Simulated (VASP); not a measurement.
# Al16SiN14 (a cell with a defect) in VASP: further runs

Runs on Al16SiN14 (a cell with a defect). Level: PBE. Tasks: single point.

Everything below comes from runs of VASP 6.6.1. Logs are shortened: lines on timing, memory, paths and dates and some standing lists are left out, and cuts for length are marked.

**1. The cell of the first run**

The cell holds a defect, 31 atoms: a = 6.260 Å, b = 6.260 Å, c = 10.035 Å, α = 90.00°, β = 90.00°, γ = 120.00°.

**2. Single point, PBE**

Input file INCAR:

```
SYSTEM = Al16SiN14
  PREC = Accurate
  ENCUT = 520
  EDIFF = 1E-6
  ISMEAR = 0
  SIGMA = 0.01
  LREAL = Auto
  LASPH = .True.
  NELM = 120
  ALGO = Normal
  ISIF = 2
  LWAVE = .False.
  LCHARG = .False.
  GGA = PE
  NBANDS = 82
  GGA_COMPAT = .False.
```

Input file KPOINTS:

```
Automatic mesh
0
Gamma
  1 1 1
  0.25 0.25 0.25
```

Input file POSCAR:

```
Al16SiN14
1.0
    6.2595139086      0.0000000608      0.0000000000
   -3.1297570086      5.4208980308      0.0000000000
    0.0000000000      0.0000000000     10.0348065900
Al N Si
16 14 1
Direct
    0.3103562534      0.1476590208      0.2528394779
    0.1804984304      0.3348006278      0.4996760893
    0.3378870948      0.1724447559      0.7542070748
    0.1590599327      0.3330530000      1.0057313189
    0.3122231844      0.6638945082      0.2597096923
    0.2354245218      0.8665091464      0.5157040962
    0.3386611142      0.6630302253      0.7533410902
    0.1759138814      0.8426603236      1.0077218153
    0.8128180225      0.1620418460      0.2563869478
    0.6828079222      0.3347149946      0.5088363420
    0.8441658248      0.1696648376      0.7507364308
    0.6499750094      0.3127237876      0.9941012440
    0.7868350862      0.6462669508      0.1878634570
    0.6866217407      0.8393962355      0.5083233821
    0.8463141806      0.6703338267      0.7542581931
    0.6519522841      0.8411820670      0.9934215196
    0.3622348285      0.1840818488      0.4400984136
    0.1483451253      0.3275920316      0.1946169839
    0.3201464278      0.1679339484      0.9400550683
    0.1753787478      0.3340777078      0.6902523512
    0.3626592916      0.6736014979      0.4472706029
    0.3210068213      0.6625917354      0.9398718368
    0.1845888350      0.8399472894      0.7013789902
    0.8410400358      0.1670460039      0.4469223796
    0.6289609273      0.3004357625      0.1786552586
    0.8331440095      0.1699909463      0.9373163501
    0.6747503028      0.3341476607      0.7005083810
    0.6325651870      0.8360085258      0.1783350819
    0.8261851222      0.6647610356      0.9572210384
    0.6768103191      0.8322333041      0.7001654662
    0.8994508752      0.6929371164      0.3982343226
```

Potentials or basis: VASP PAW PBE potentials, release 64 (Al, N, Si).

Launch:

```bash
$ cat potpaw_PBE.64/Al/POTCAR potpaw_PBE.64/N/POTCAR potpaw_PBE.64/Si/POTCAR > POTCAR
$ mpirun -np 1 vasp_std > vasp.out
```

OUTCAR:

```text
SYSTEM = Al16SiN14
   PREC = Accurate
   ENCUT = 520
   EDIFF = 1E-6
   ISMEAR = 0
   LREAL = Auto
   LASPH = .True.
   NELM = 120
   ISIF = 2
   GGA = PE

 ion  position               nearest neighbor table
   1  0.310  0.148  0.253-  25 1.88  17 1.90  18 1.94   8 2.97   2 3.02   5 3.03   6 3.07   4 3.08
                            31 3.09   9 3.10  13 3.12   9 3.16  12 3.18   5 3.23  10 3.27  13 3.28
   2  0.180  0.335  0.500-  17 1.90  21 1.91  20 1.91  24 1.91   5 3.00   1 3.02   3 3.09  14 3.10
                             7 3.11  11 3.11  10 3.12   6 3.12  10 3.15   9 3.15  14 3.16   6 3.17
   3  0.338  0.172  0.754-  19 1.87  20 1.87  23 1.88  27 1.90   6 2.93  12 2.94   7 3.07  11 3.08
                             2 3.09  10 3.09   8 3.11  15 3.11   4 3.12  15 3.15  11 3.18   7 3.19
   4  0.159  0.333  0.006-  19 1.89  26 1.90  18 1.90  22 1.90  11 3.08   1 3.08   7 3.10   5 3.12
                             8 3.12   3 3.12  12 3.13  16 3.13  16 3.14   9 3.14   8 3.14  12 3.14
   5  0.312  0.664  0.260-  21 1.90  28 1.92  18 1.94   2 3.00   6 3.01  31 3.02   1 3.03   8 3.05
                            13 3.11   4 3.12   9 3.13   9 3.13  14 3.22   1 3.23  16 3.25  13 3.31
   6  0.235  0.867  0.516-  21 1.88  23 1.88  17 1.89  31 2.17  10 2.87  14 2.91   7 2.92   3 2.93
                             5 3.01   1 3.07   2 3.12   2 3.17  15 3.19  14 3.35
   7  0.339  0.663  0.753-  23 1.87  22 1.87  20 1.89  30 1.91   6 2.92  16 2.95   3 3.07  11 3.09
                            14 3.10   4 3.10  15 3.10   2 3.11  15 3.16   8 3.16  11 3.17   3 3.19
   8  0.176  0.843  0.008-  22 1.89  19 1.89  29 1.96  13 2.78  12 2.96   1 2.97  16 2.99   5 3.05
                            15 3.11   3 3.11   4 3.12   4 3.14   7 3.16  16 3.28  12 3.31
   9  0.813  0.162  0.256-  25 1.92  24 1.92  18 1.92  28 1.94  10 3.02  14 3.08   1 3.10   5 3.13
                            12 3.13   5 3.13   4 3.14   2 3.15  16 3.16   1 3.16  13 3.19  13 3.22
  10  0.683  0.335  0.509-  17 1.87  24 1.87  27 1.92  31 2.25   6 2.87  11 3.00   9 3.02  15 3.06
                             3 3.09  14 3.11   2 3.12   2 3.15  14 3.15   1 3.27
  11  0.844  0.170  0.751-  26 1.87  27 1.88  20 1.90  30 1.90  10 3.00  14 3.02  16 3.02  12 3.05
                             4 3.08   3 3.08   7 3.09   2 3.11  15 3.13  15 3.13   7 3.17   3 3.18
  12  0.650  0.313  0.994-  25 1.86  26 1.86  19 1.87  29 1.94  13 2.66   3 2.94  16 2.96   8 2.96
                            11 3.05  15 3.09   4 3.13   9 3.13   4 3.14   1 3.18  16 3.30   8 3.31
  13  0.787  0.646  0.188-  28 1.87  25 1.88  31 2.20  29 2.32  16 2.65  12 2.66   8 2.78   5 3.11
                             1 3.12   9 3.19   9 3.22   1 3.28   5 3.31
  14  0.687  0.839  0.508-  21 1.86  24 1.88  30 1.93  31 2.25   6 2.91  11 3.02  15 3.04   9 3.08
                             2 3.10   7 3.10  10 3.11  10 3.15   2 3.16   5 3.22   6 3.35
  15  0.846  0.670  0.754-  30 1.88  27 1.90  23 1.91  29 2.04  14 3.04  10 3.06  12 3.09   7 3.10
                             8 3.11   3 3.11  16 3.11  11 3.13  11 3.13   3 3.15   7 3.16   6 3.19
  16  0.652  0.841  0.993-  28 1.86  26 1.87  22 1.87  29 1.94  13 2.65   7 2.95  12 2.96   8 2.99
                            11 3.02  15 3.11   4 3.13   4 3.14   9 3.16   5 3.25   8 3.28  12 3.30
  17  0.362  0.184  0.440-  10 1.87   6 1.89   1 1.90   2 1.90
  18  0.148  0.328  0.195-   4 1.90   9 1.92   5 1.94   1 1.94
  19  0.320  0.168  0.940-   3 1.87  12 1.87   4 1.89   8 1.89
  20  0.175  0.334  0.690-   3 1.87   7 1.89  11 1.90   2 1.91
  21  0.363  0.674  0.447-  14 1.86   6 1.88   5 1.90   2 1.91
  22  0.321  0.663  0.940-  16 1.87   7 1.87   8 1.89   4 1.90
  23  0.185  0.840  0.701-   7 1.87   3 1.88   6 1.88  15 1.91
  24  0.841  0.167  0.447-  10 1.87  14 1.88   2 1.91   9 1.92
[... 210 lines left out ...]
   AEXX    =    0.0000 exact exchange contribution
   IVDW    =     0    specifies the selected vdW correction
   LEPSILON=     F    determine dielectric tensor
   LRPA    =     F    only Hartree local field effects (RPA)
 non-spin polarized calculation
 Gauss-broadening in eV      SIGMA  =   0.01
  energy-cutoff  :      520.00
  volume of cell :      340.50
 maximum number of plane-waves:      9148
 NGX is ok and might be reduce to    48

 number of electron     121.9999997 magnetization

 Free energy of the ion-electron system (eV)
  ---------------------------------------------------
  ext. energy  EPLUGINS =         0.00000000
  ---------------------------------------------------
  free energy    TOTEN  =      -216.76667218 eV

  energy without entropy =     -216.76667218  energy(sigma->0) =     -216.76667218

 E-fermi :   8.0900     XC(G=0): -10.8446

 val. band max:        8.0404717720   @ k =   0.5000   0.2500   0.2500
 cond. band min:       9.3946690834   @ k =   0.5000  -0.2500   0.2500
 fundamental gap:      1.3541973114
 Fermi energy:         8.0899829219

 k-point     1 :       0.2500    0.2500    0.2500
  band No.  band energies     occupation
      1      -8.6027      2.00000
      2      -8.0492      2.00000
      3      -7.9850      2.00000
      4      -7.9077      2.00000
      5      -7.4941      2.00000
      6      -7.4773      2.00000
[... 445 lines left out ...]
     72      12.6844      0.00000
     73      12.9138      0.00000
 [bands above 73 left out]

------------------------ aborting loop because EDIFF is reached ----------------------------------------

  FORCE on cell =-STRESS in cart. coord.  units (eV):
  Direction    XX          YY          ZZ          XY          YZ          ZX
  --------------------------------------------------------------------------------------
  -------------------------------------------------------------------------------------
  Total       16.9426971     14.1372983     18.8161987      1.1190011      2.7818039      7.9601418
  in kB       79.7209145     66.5205986     88.5363506      5.2652651     13.0892945     37.4550630
  external PRESSURE =      78.2592879 kB  Pullay stress =       0.0000000 kB

 VOLUME and BASIS-vectors are now :
 -----------------------------------------------------------------------------
  energy-cutoff  :      520.00
  volume of cell :      340.50
      direct lattice vectors                 reciprocal lattice vectors
     6.259513909  0.000000061  0.000000000     0.159756813  0.092235641  0.000000000
    -3.129757009  5.420898031  0.000000000    -0.000000002  0.184471279  0.000000000
     0.000000000  0.000000000 10.034806590     0.000000000  0.000000000  0.099653141

 POSITION                                       TOTAL-FORCE (eV/Angst)
 -----------------------------------------------------------------------------------
      1.48054      0.80044      2.53720        -0.246902      0.010255      0.093627
      0.08199      1.81492      5.01415        -0.239182      0.073857     -0.017449
      1.57530      0.93481      7.56832         0.131028     -0.063489      0.014150
     -0.04674      1.80545      0.05751        -0.157528      0.121356      0.032490
     -0.12346      3.59890      2.60614         0.107070     -0.080143     -0.122427
     -1.23832      4.69726      5.17499        -0.083293      0.031514      0.084451
[... 23 lines left out ...]
      1.63182      4.51145      7.02603        -0.238449      0.149982      0.058328
      3.46140      3.75634      3.99620        -0.028620     -0.106470      0.143767
 -----------------------------------------------------------------------------------
    total drift:                                0.003554      0.008404      0.008846

  FREE ENERGIE OF THE ION-ELECTRON SYSTEM (eV)
  ---------------------------------------------------
  free  energy   TOTEN  =      -216.7666721777 eV

  energy  without entropy=     -216.7666721777  energy(sigma->0) =     -216.76667218
```

OSZICAR:

```text
N       E                     dE             d eps       ncg     rms          rms(c)
DAV:   1     0.510200915712E+03    0.51020E+03   -0.56273E+04   984   0.134E+03
DAV:   2    -0.194193232402E+03   -0.70439E+03   -0.67911E+03  1204   0.263E+02
DAV:   3    -0.249779480178E+03   -0.55586E+02   -0.55182E+02  1152   0.783E+01
DAV:   4    -0.250703738095E+03   -0.92426E+00   -0.92090E+00  1208   0.108E+01
DAV:   5    -0.250720053464E+03   -0.16315E-01   -0.16303E-01  1216   0.142E+00    0.325E+01
DAV:   6    -0.217043027920E+03    0.33677E+02   -0.14168E+02  1120   0.351E+01    0.124E+01
DAV:   7    -0.216977634350E+03    0.65394E-01   -0.52037E+00  1128   0.756E+00    0.780E+00
DAV:   8    -0.216785833788E+03    0.19180E+00   -0.92025E-01  1152   0.324E+00    0.188E+00
DAV:   9    -0.216763721139E+03    0.22113E-01   -0.11975E-01  1168   0.134E+00    0.707E-01
DAV:  10    -0.216766148731E+03   -0.24276E-02   -0.49570E-02  1168   0.707E-01    0.390E-01
DAV:  11    -0.216766161841E+03   -0.13110E-04   -0.43289E-03  1168   0.293E-01    0.195E-01
DAV:  12    -0.216766644508E+03   -0.48267E-03   -0.19139E-03  1128   0.163E-01    0.761E-02
DAV:  13    -0.216766663408E+03   -0.18900E-04   -0.36301E-04  1384   0.938E-02    0.310E-02
DAV:  14    -0.216766672243E+03   -0.88351E-05   -0.11244E-04  1144   0.421E-02    0.190E-02
DAV:  15    -0.216766671975E+03    0.26792E-06   -0.15291E-05  1160   0.133E-02    0.600E-03
DAV:  16    -0.216766672178E+03   -0.20277E-06   -0.29779E-06   848   0.616E-03
   1 F= -.21676667E+03 E0= -.21676667E+03  d E =-.212412E-13
```

It took 9.9 min on 1 thread of Intel Xeon (Emerald Rapids), shared host; peak memory 0.48 GiB.

Results:

```
Free energy            : -216.7667 eV
Pressure               : 7.8 GPa
Largest force          : 0.343 eV/Å
Band gap on the k mesh : 1.35 eV
```

Forces on the atoms (eV/Å):
```
Al  -0.247  0.010  0.094
Al  -0.239  0.074 -0.017
Al   0.131 -0.063  0.014
Al  -0.158  0.121  0.032
Al   0.107 -0.080 -0.122
Al  -0.083  0.032  0.084
Al   0.124 -0.037  0.001
Al  -0.112 -0.147 -0.042
Al   0.246 -0.088  0.081
Al  -0.066  0.090 -0.018
Al   0.102 -0.097 -0.001
Al  -0.039  0.152 -0.080
Al   0.079  0.077  0.019
Al  -0.045  0.093  0.044
Al   0.116 -0.065  0.035
Al  -0.097  0.027 -0.027
N    0.123 -0.067  0.313
N    0.017  0.010  0.166
N    0.165 -0.065 -0.016
N   -0.146  0.095 -0.027
N    0.183 -0.078 -0.239
N    0.134 -0.156  0.044
N   -0.147  0.074 -0.038
N    0.223  0.019 -0.185
N    0.130  0.047 -0.261
N    0.166 -0.116  0.046
N   -0.194  0.097 -0.075
N   -0.321 -0.018  0.097
N    0.115  0.017 -0.125
N   -0.238  0.150  0.058
Si  -0.029 -0.106  0.144
```

Stress tensor (GPa, compression positive):
```
7.97 0.53 3.75
0.53 6.65 1.31
3.75 1.31 8.85
```

Caveat: the k points lie up to 0.58 Å⁻¹ apart.

**3. Single point, PBE, collinear spin**

Input file INCAR:

```
  ALGO = Normal
  EDIFF = 1E-6
  ENCUT = 520
  GGA = PE
  GGA_COMPAT = F
  ISIF = 2
  ISMEAR = -1
  ISPIN = 2
  LASPH = T
  LCHARG = F
  LORBIT = 11
  LREAL = Auto
  LWAVE = F
  MAGMOM = 0 0 0 0 0 0 0 0 0 0.01 0 0 0 0.03 0 0 0 0 0 0 0.11 0 0 0.15 0 0 0 0.02 0 0 0.22
  NBANDS = 86
  NELECT = 121.0
  NELM = 200
  NUPDOWN = 1.0
  PREC = Accurate
  SIGMA = 0.01
```

Input file KPOINTS:

```
k-points
0
Gamma
  1 1 1
```

Input file POSCAR:

```
Al16SiN14
1.0
    6.2595139128      0.0000000578      0.0000000000
   -3.1297570064      5.4208980350      0.0000000000
    0.0000000000      0.0000000000     10.0348065929
Al N Si
16 14 1
Direct
    0.3257456455      0.1630890127      0.2533686306
    0.1663443080      0.3357789730      0.5012461283
    0.3305683668      0.1717729657      0.7564876433
    0.1592621028      0.3308736539      1.0064083817
    0.3291325332      0.6651719161      0.2544897869
    0.2123099305      0.8694777541      0.5184787896
    0.3312927602      0.6613059907      0.7561619496
    0.1789886121      0.8399046570      1.0020432044
    0.8177200539      0.1596528856      0.2551450017
    0.6588909790      0.3235443264      0.5125722565
    0.8388296349      0.1688557481      0.7532693943
    0.6498318338      0.3083493144      0.9935884690
    0.8184636393      0.6475454895      0.1806668504
    0.6606382860      0.8423729832      0.5159016807
    0.8380822311      0.6675786382      0.7555644278
    0.6569413401      0.8383655868      0.9959373284
    0.3435551469      0.1816035630      0.4406666433
    0.1541418288      0.3279054732      0.1955221185
    0.3200089386      0.1660409682      0.9424272851
    0.1686646528      0.3338045008      0.6909516006
    0.3366695760      0.6755257913      0.4444845627
    0.3259921167      0.6611675646      0.9427917483
    0.1760800561      0.8380456273      0.7036792243
    0.8278067999      0.1670874803      0.4460842476
    0.6387911348      0.3001190741      0.1785698955
    0.8336565438      0.1664765418      0.9391455494
    0.6667891392      0.3312204641      0.7018894798
    0.6531978137      0.8322696264      0.1832611414
    0.8285429156      0.6611484753      0.9586061373
    0.6679216684      0.8307039736      0.7024336665
    0.8680647388      0.6861203159      0.4021017957
```

Potentials or basis: VASP PAW PBE potentials, release 64 (Al, N, Si).

Launch:

```bash
$ cat potpaw_PBE.64/Al/POTCAR potpaw_PBE.64/N/POTCAR potpaw_PBE.64/Si/POTCAR > POTCAR
$ mpirun -np 1 vasp_gam > vasp.out
```

It took 2.3 min on 1 thread of Intel Xeon 8481C, shared host; peak memory 0.56 GiB.

Results (log left out):

| Property | Result |
| --- | --- |
| Free energy | -214.5745 eV |
| Largest force | 1.906 eV/Å |
| Net moment | 1.00 μB per cell |
| Site moments | Al -0.00, +0.00, +0.02, -0.01, +0.04 (each value once); N +0.00, -0.00, +0.10, +0.13, +0.02 (each value once); Si +0.24 μB |
| Valence electrons inside the program's atomic spheres | Al 0.76, 0.80, 0.78, 0.75, 0.86, 0.79, 0.77, 0.83, 0.81, 0.82, 0.74 (each value once); N 3.90, 3.83, 3.88, 3.85, 3.89, 3.86, 3.91, 3.87, 3.82 (each value once); Si 1.99 |

Forces on the atoms (eV/Å):
```
Al  -0.456  0.197  0.147
Al   0.067  0.275 -0.272
Al   0.252 -0.094 -0.331
Al  -0.194  0.060 -0.685
Al   0.316 -0.384 -0.037
Al   0.080 -0.029 -0.511
Al   0.143  0.064 -0.362
Al  -0.476 -0.282 -0.908
Al   0.235 -0.220 -0.693
Al  -0.178 -0.401 -0.185
Al   0.014 -0.098 -0.273
Al   0.034  0.362 -0.719
Al  -0.382  0.189  0.301
Al  -0.786  0.226 -0.222
Al   0.003 -0.167 -0.279
Al   0.063  0.011 -0.535
N    0.052  0.397  1.863
N   -0.269  0.078  0.669
N    0.308 -0.139  0.360
N   -0.184  0.122  0.135
N    0.592 -0.399  1.110
N    0.142  0.063  0.454
N   -0.169  0.158  0.505
N    0.037 -0.320  0.693
N    0.805 -0.417 -0.322
N    0.128 -0.148  0.228
N   -0.296  0.243  0.350
N   -0.273  0.681 -0.341
N    0.076 -0.068  0.517
N   -0.095 -0.027  0.386
Si   0.409  0.066 -1.043
```

Caveat: the k points lie up to 1.16 Å⁻¹ apart, too coarse for converged energies, forces and pressures; the cell carries a net charge on a neutralising background, which shifts energy and pressure; the cell is charged against a uniform background, so pressure and absolute levels hang on convention; the total moment is fixed, so each spin has its own Fermi level and the state may be an excited one.
